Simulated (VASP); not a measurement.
Set up this calculation in VASP 6.6.1, as the native input.

```yaml
Task: single point
Functional: PBE
Potentials_or_basis: VASP PAW PBE potentials, release 64 (Ta_pv)
Cutoff: 520 eV
k_mesh: 1 × 1 × 14
Occupations: gaussian, width 0.05 eV
Spin: collinear spin
Starting_moments: "[1.5, 1.5] μB"
Dipole_correction: no
Further_INCAR_settings: ALGO = Normal; EDIFF = 1e-07; NBANDS = 22
```

The structure of Ta lies in POSCAR:

```
Ta
1.0
   10.2000000000      0.0000000000      0.0000000000
    0.0000000000      9.3000000000      0.0000000000
    0.0000000000      0.0000000000      2.7467071917
Ta
2
Direct
    0.3972440169      0.5000000000      0.0000000000
    0.6027559831      0.5000000000      0.5000000000
```

One way to write it, as run:

INCAR

```
SYSTEM = Ta
PREC = Accurate
ENCUT = 520
EDIFF = 1E-7
ISMEAR = 0
SIGMA = 0.05
LREAL = .False.
LASPH = .True.
NELM = 150
ALGO = Normal
ISIF = 2
LWAVE = .False.
LCHARG = .False.
ISPIN = 2
MAGMOM = 1.5 1.5
LORBIT = 11
LMAXMIX = 4
GGA = PE
NBANDS = 22
```

KPOINTS

```
regular mesh
0
Gamma
  1 1 14
  0 0 0
```

Potentials or basis: VASP PAW PBE potentials, release 64 (Ta_pv).

Run with:

```sh
$ cat potpaw_PBE.64/Ta_pv/POTCAR > POTCAR
$ mpirun -np 1 vasp_std > vasp.out
```

It gave:

```
Largest force                                         : 0.029 eV/Å
Band gap on the k mesh                                : zero (filled and empty bands overlap)
Net moment                                            : 0.00 μB per cell
Valence electrons inside the program's atomic spheres : Ta 8.99
```

Caveat: spin-orbit coupling is left out, which moves the levels of the heavy elements.

Wall time 88 s on 1 thread of Intel(R) Xeon(R) 6975P-C (Granite Rapids), with other jobs on the host, peak memory 0.42 GiB.
